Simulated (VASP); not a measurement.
# B2O3 in VASP: notebook

Runs on B2O3. Level: PBE. Tasks: single point.

Everything below comes from runs of VASP 6.6.1. Logs are shortened: lines on timing, memory, paths and dates and some standing lists are left out, and cuts for length are marked.

### 1 The cell of the first run

The cell holds an amorphous packing of atoms, 15 atoms: a = 5.851 Å, b = 5.719 Å, c = 5.562 Å, α = 89.52°, β = 88.07°, γ = 89.83°.

### 2 Single point, PBE

Contents of INCAR:

```
  PREC = Accurate
  ENCUT = 520
  EDIFF = 1E-6
  ISMEAR = -1
  SIGMA = 0.05
  LREAL = Auto
  LASPH = True
  NELM = 80
  ALGO = Normal
  ISIF = 2
  LWAVE = False
  LCHARG = False
  GGA = PE
  ISYM = 0
  NBANDS = 49
```

Contents of KPOINTS:

```
Automatic mesh
0
Gamma
  1 1 1
```

Contents of POSCAR:

```
B2O3
1.0
    5.8498440000      0.0085590000      0.0958080000
    0.0085590000      5.7194010000      0.0236370000
    0.0958080000      0.0236370000      5.5609530000
B O
6 9
Direct
    0.4000413085      0.4298163432      0.5125871903
    0.1247643398      0.7332798904      0.3915219282
    0.7539913076      0.8427995031      0.4999055646
    0.5112812017      0.1082773352      0.7803208945
    0.8415071677      0.5149393308      0.2419941798
    0.5645021389      0.2158209247      0.1629231212
    0.3986923649      0.2800958037      0.3143111365
    0.7773440431      0.3175493974      0.1216047513
    0.4433409748      0.3313139656      0.7283081011
    0.6950539532      0.6225082162      0.4111739560
    0.9797363786      0.9128751258      0.4655636880
    0.0512304661      0.6169687599      0.1936699377
    0.2749596453      0.6374646245      0.5410081536
    0.5160551749      0.0316309296      0.0075776806
    0.5895537058      0.9820696526      0.5871665986
```

Potentials or basis: VASP PAW PBE potentials, release 64 (B, O).

The run is started by

```sh
> cat potpaw_PBE.64/B/POTCAR potpaw_PBE.64/O/POTCAR > POTCAR
> mpirun -np 1 vasp_gam > vasp.out
```

OUTCAR:

```text
PREC = Accurate
   ENCUT = 520
   EDIFF = 1E-6
   ISMEAR = -1
   LREAL = Auto
   LASPH = True
   NELM = 80
   ISIF = 2
   GGA = PE
   ISYM = 0

 ion  position               nearest neighbor table
   1  0.400  0.430  0.513-   9 1.35  13 1.40   7 1.40
   2  0.125  0.733  0.392-  13 1.34  12 1.37  11 1.39
   3  0.754  0.843  0.500-  15 1.33  11 1.39  10 1.41
   4  0.511  0.108  0.780-  14 1.34  15 1.36   9 1.37
   5  0.842  0.515  0.242-   8 1.38  12 1.38  10 1.40
   6  0.565  0.216  0.163-   7 1.32   8 1.39  14 1.40
   7  0.399  0.280  0.314-   6 1.32   1 1.40
   8  0.777  0.318  0.122-   5 1.38   6 1.39
   9  0.443  0.331  0.728-   1 1.35   4 1.37
  10  0.695  0.623  0.411-   5 1.40   3 1.41
  11  0.980  0.913  0.466-   2 1.39   3 1.39
  12  0.051  0.617  0.194-   2 1.37   5 1.38
  13  0.275  0.637  0.541-   2 1.34   1 1.40
  14  0.516  0.032  0.008-   4 1.34   6 1.40
  15  0.590  0.982  0.587-   3 1.33   4 1.36

IMPORTANT INFORMATION: All symmetrisations will be switched off!
NOSYMM: (Re-)initialisation of all symmetry stuff for point group C_1.

----------------------------------------------------------------------------------------

                                     Primitive cell

  volume of cell :     186.0000

  direct lattice vectors                    reciprocal lattice vectors
     5.849844000  0.008559000  0.095808000     0.170993318 -0.000243718 -0.002944957
     0.008559000  5.719401000  0.023637000    -0.000243718  0.174846903 -0.000738993
     0.095808000  0.023637000  5.560953000    -0.002944957 -0.000738993  0.179879171

  length of vectors
     5.850634774  5.719456247  5.561828490     0.171018850  0.174848635  0.179904795

  position of ions in fractional coordinates (direct lattice)
     0.400041309  0.429816343  0.512587190
     0.124764340  0.733279890  0.391521928
     0.753991308  0.842799503  0.499905565
     0.511281202  0.108277335  0.780320895
     0.841507168  0.514939331  0.241994180
     0.564502139  0.215820925  0.162923121
     0.398692365  0.280095804  0.314311137
     0.777344043  0.317549397  0.121604751
     0.443340975  0.331313966  0.728308101
     0.695053953  0.622508216  0.411173956
     0.979736379  0.912875126  0.465563688
     0.051230466  0.616968760  0.193669938
     0.274959645  0.637464624  0.541008154
     0.516055175  0.031630930  0.007577681
     0.589553706  0.982069653  0.587166599

  ion indices of the primitive-cell ions
   primitive index   ion index
                 1           1
                 2           2
                 3           3
                 4           4
                 5           5
                 6           6
                 7           7
                 8           8
                 9           9
                10          10
                11          11
                12          12
                13          13
                14          14
                15          15

----------------------------------------------------------------------------------------

 KPOINTS: Automatic mesh

Automatic generation of k-mesh.
 Grid dimensions read from file:
 generate k-points for:    1    1    1

 Generating k-lattice:

  Cartesian coordinates                     Fractional coordinates (reciprocal lattice)
     0.170993318 -0.000243718 -0.002944957     1.000000000 -0.000000000  0.000000000
    -0.000243718  0.174846903 -0.000738993    -0.000000000  1.000000000  0.000000000
    -0.002944957 -0.000738993  0.179879171     0.000000000 -0.000000000  1.000000000

  Length of vectors
     0.171018850  0.174848635  0.179904795

  Shift w.r.t. Gamma in fractional coordinates (k-lattice)
     0.000000000  0.000000000  0.000000000

 Subroutine IBZKPT returns following result:
 ===========================================

 Found      1 irreducible k-points:

 Following reciprocal coordinates:
            Coordinates               Weight
  0.000000  0.000000  0.000000      1.000000
   k-points           NKPTS =      1   k-points in BZ     NKDIM =      1   number of bands    NBANDS=     49
   number of dos      NEDOS =    301   number of ions     NIONS =     15
   total plane-waves  NPLWV =  96768
   dimension x,y,z NGX =    48 NGY =   48 NGZ =   42
   dimension x,y,z NGXF=    96 NGYF=   96 NGZF=   84
   ions per type =               6   9
   NGX,Y,Z   is equivalent  to a cutoff of  13.64, 13.95, 12.55 a.u.
   NGXF,Y,Z  is equivalent  to a cutoff of  27.28, 27.90, 25.11 a.u.
 SYSTEM =  unknown system
   PREC   = accura    normal or accurate (medium, high low for compatibility)
   ISTART =      0    job   : 0-new  1-cont  2-samecut
   ICHARG =      2    charge: 1-file 2-atom 10-const
   ISPIN  =      1    spin polarized calculation?
   LNONCOLLINEAR =      F non collinear calculations
   LSORBIT =      F    spin-orbit coupling
   LASPH  =      T    aspherical Exc in radial PAW
   ENCUT  =  520.0 eV  38.22 Ry    6.18 a.u.  10.88 10.63 10.34*2*pi/ulx,y,z
   NELM   =     80;   NELMIN=  2; NELMDL= -5     # of ELM steps
   EDIFF  = 0.1E-05   stopping-criterion for ELM
   LREAL  =      T    real-space projection
   EDIFFG = 0.1E-04   stopping-criterion for IOM
   NSW    =      0    number of steps for IOM
   IBRION =     -1    ionic relax: 0-MD 1-quasi-New 2-CG
   NFREE  =      0    steps in history (QN), initial steepest desc. (CG)
   ISIF   =      2    stress and relaxation
   ISYM   =      0    0-nonsym 1-usesym 2-fastsym
   POTIM  = 0.5000    time-step for ionic-motion
   TEBEG  =    0.0;   TEEND  =   0.0 temperature during run
   PSTRESS=    0.0 pullay stress
   NELECT =      72.0000    total number of electrons
   NUPDOWN=      -1.0000    fix difference up-down
   EMIN   =  10.00;   EMAX   =-10.00  energy-range for DOS
   EFERMI =   0.00;   METHOD = LEGACY
   ISMEAR =    -1;   SIGMA  =   0.05  broadening in eV -4-tet -1-fermi 0-gaus
   EFERMI_NEDOS =   21; number of points for ismear=-14 and -15
   IALGO  =     38    algorithm
   IMIX   =      4    mixing-type and parameters
     AMIX     =   0.40;   BMIX     =  1.00
     AMIX_MAG =   1.60;   BMIX_MAG =  1.00
  volume/ion in A,a.u.               =      12.40        83.68
  Fermi-wavevector in a.u.,A,eV,Ry     =   1.193112  2.254655 19.368125  1.423517
  Thomas-Fermi vector in A             =   2.329134
   LORBIT       =      0    0 simple, 1 ext, 2 COOP (PROOUT), +10 PAW based schemes
   GGA     = PE    functional components
   LHFCALC =     F    Hartree Fock is set to
   AEXX    =    0.0000 exact exchange contribution
   IVDW    =     0    specifies the selected vdW correction
   LEPSILON=     F    determine dielectric tensor
   LRPA    =     F    only Hartree local field effects (RPA)
 non-spin polarized calculation
  energy-cutoff  :      520.00
  volume of cell :      186.00
 maximum number of plane-waves:      2509
 NGX is ok and might be reduce to    42
   NGX = 21   NGY = 21   NGZ = 21

 number of electron      72.0000009 magnetization

 Free energy of the ion-electron system (eV)
  ---------------------------------------------------
  ext. energy  EPLUGINS =         0.00000000
  ---------------------------------------------------
  free energy    TOTEN  =      -118.52135131 eV

  energy without entropy =     -118.52135131  energy(sigma->0) =     -118.52135131

 E-fermi :  -0.4515     XC(G=0):  -8.1121

 val. band max:       -1.7008359451   @ k =   0.0000   0.0000   0.0000
 cond. band min:       4.2576711128   @ k =   0.0000   0.0000   0.0000
 fundamental gap:      5.9585070579
 Fermi energy:        -0.4514953431

 k-point     1 :       0.0000    0.0000    0.0000
  band No.  band energies     occupation
      1     -22.1624      2.00000
      2     -21.3518      2.00000
      3     -20.7646      2.00000
      4     -20.5488      2.00000
      5     -20.2273      2.00000
      6     -19.8388      2.00000
[... 40 lines left out ...]
     47       9.8203      0.00000
     48       9.8375      0.00000
 [bands above 48 left out]

------------------------ aborting loop because EDIFF is reached ----------------------------------------

  FORCE on cell =-STRESS in cart. coord.  units (eV):
  Direction    XX          YY          ZZ          XY          YZ          ZX
  --------------------------------------------------------------------------------------
  -------------------------------------------------------------------------------------
  Total        5.6052216      3.6948144     10.3795906     -2.1278010      1.0139088      1.8436658
  in kB       48.2825688     31.8265974     89.4082933    -18.3285700      8.7336642     15.8810706
  external PRESSURE =      56.5058198 kB  Pullay stress =       0.0000000 kB

 VOLUME and BASIS-vectors are now :
 -----------------------------------------------------------------------------
  energy-cutoff  :      520.00
  volume of cell :      186.00
      direct lattice vectors                 reciprocal lattice vectors
     5.849844000  0.008559000  0.095808000     0.170993318 -0.000243718 -0.002944957
     0.008559000  5.719401000  0.023637000    -0.000243718  0.174846903 -0.000738993
     0.095808000  0.023637000  5.560953000    -0.002944957 -0.000738993  0.179879171

 POSITION                                       TOTAL-FORCE (eV/Angst)
 -----------------------------------------------------------------------------------
      2.39297      2.47383      2.89896        -0.617135      0.229292     -0.284132
      0.77364      4.20424      2.20652        -0.506973     -0.099313      0.383527
      4.46584      4.83858      2.87211         0.783005      0.135420     -0.326357
      3.06660      0.64210      4.39087         0.445158      0.319371     -1.590321
      4.95028      2.95807      1.43851         0.507243      0.090837     -0.842313
      3.31971      1.24305      0.96519         0.055012     -0.631022     -1.024395
      2.36480      1.61282      1.79269        -0.637481      1.258104      0.770118
      4.56171      1.82572      0.75822        -0.138555      0.537167      0.609577
      2.66609      1.91593      4.10039         0.247519     -0.077294      1.260045
      4.11068      3.57604      2.36782         0.099685     -0.588913      0.040601
      5.78372      5.24049      2.70442        -0.372855      0.335853      0.950160
      0.32353      3.53371      1.09648        -0.405953     -1.075428     -0.769611
      1.66576      3.66106      3.04993        -0.031314      0.115718     -0.556958
      3.01984      0.18551      0.09233         0.136086      0.148479      0.877630
      3.51346      5.63578      3.34490         0.436558     -0.698270      0.502429
 -----------------------------------------------------------------------------------
    total drift:                                0.020141     -0.007903      0.006663

  FREE ENERGIE OF THE ION-ELECTRON SYSTEM (eV)
  ---------------------------------------------------
  free  energy   TOTEN  =      -118.5213513064 eV

  energy  without entropy=     -118.5213513064  energy(sigma->0) =     -118.52135131
```

Wall time 45 s (1 thread of Intel Xeon 8259CL, shared host); peak memory 0.26 GiB.

Results:

```yaml
Free_energy: -118.5214 eV
Pressure: 5.7 GPa
Largest_force: 1.682 eV/Å
Band_gap_on_the_k_mesh: 5.96 eV
```

Forces on the atoms (eV/Å):
```
B   -0.617  0.229 -0.284
B   -0.507 -0.099  0.384
B    0.783  0.135 -0.326
B    0.445  0.319 -1.590
B    0.507  0.091 -0.842
B    0.055 -0.631 -1.024
O   -0.637  1.258  0.770
O   -0.139  0.537  0.610
O    0.248 -0.077  1.260
O    0.100 -0.589  0.041
O   -0.373  0.336  0.950
O   -0.406 -1.075 -0.770
O   -0.031  0.116 -0.557
O    0.136  0.148  0.878
O    0.437 -0.698  0.502
```

Caveat: the k points lie up to 1.13 Å⁻¹ apart.

(Part 1 of 2 ends here.)
